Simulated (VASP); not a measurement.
Here is a VASP 6.6.1 calculation.

File INCAR:

```
PREC = Accurate
ENCUT = 600
EDIFF = 1E-6
ISMEAR = 0
SIGMA = 0.05
LREAL = F
LASPH = T
NELM = 120
ALGO = Normal
ISIF = 2
LWAVE = F
LCHARG = F
GGA = PS
NBANDS = 34
GGA_COMPAT = F
```

KPOINTS

```
regular mesh
0
Gamma
  9 9 9
```

POSCAR

```
Hf3N4
1.0
    1.6415500000      0.9477493343      8.0387666667
   -1.6415500000      0.9477493343      8.0387666667
    0.0000000000     -1.8954986689      8.0387666666
Hf N
3 4
Direct
    0.2222789518      0.2222789518      0.2222789518
    0.7777210482      0.7777210482      0.7777210482
    0.0000000000      0.0000000000      0.0000000000
    0.6216788115      0.6216788115      0.6216788115
    0.8676081849      0.8676081849      0.8676081849
    0.1323918151      0.1323918151      0.1323918151
    0.3783211885      0.3783211885      0.3783211885
```

Potentials or basis: VASP PAW PBE potentials, release 64 (Hf_pv, N).

Run with:

```console
$ cat potpaw_PBE.64/Hf_pv/POTCAR potpaw_PBE.64/N/POTCAR > POTCAR
$ mpirun -np 1 vasp_std > vasp.out
```

Estimate the pressure.

26.7 GPa.

What does it give for the band gap on the k mesh?

1.10 eV (least direct gap 1.45 eV).

What does it give for the largest force?

1.073 eV/Å.

Forces in eV/Å, atoms in the order of the input:
```
Hf   0.000  0.000  1.073
Hf   0.000  0.000 -1.073
Hf   0.000  0.000  0.000
N    0.000  0.000 -0.504
N    0.000  0.000 -0.359
N    0.000  0.000  0.359
N    0.000  0.000  0.504
```

Caveat: the stress differs along the axes, from 21 to 29 GPa; the PAW data sets were made with another functional, which shifts forces and pressure a little; spin-orbit coupling is left out, which moves the levels of the heavy elements. A k mesh can miss the band edges.

Time and hardware: the PBEsol single point behind this (7 atoms in its input) needed 45 min (wall time) on one MPI rank of virtual AMD Turin. The host was shared with other jobs, which can slow a run.
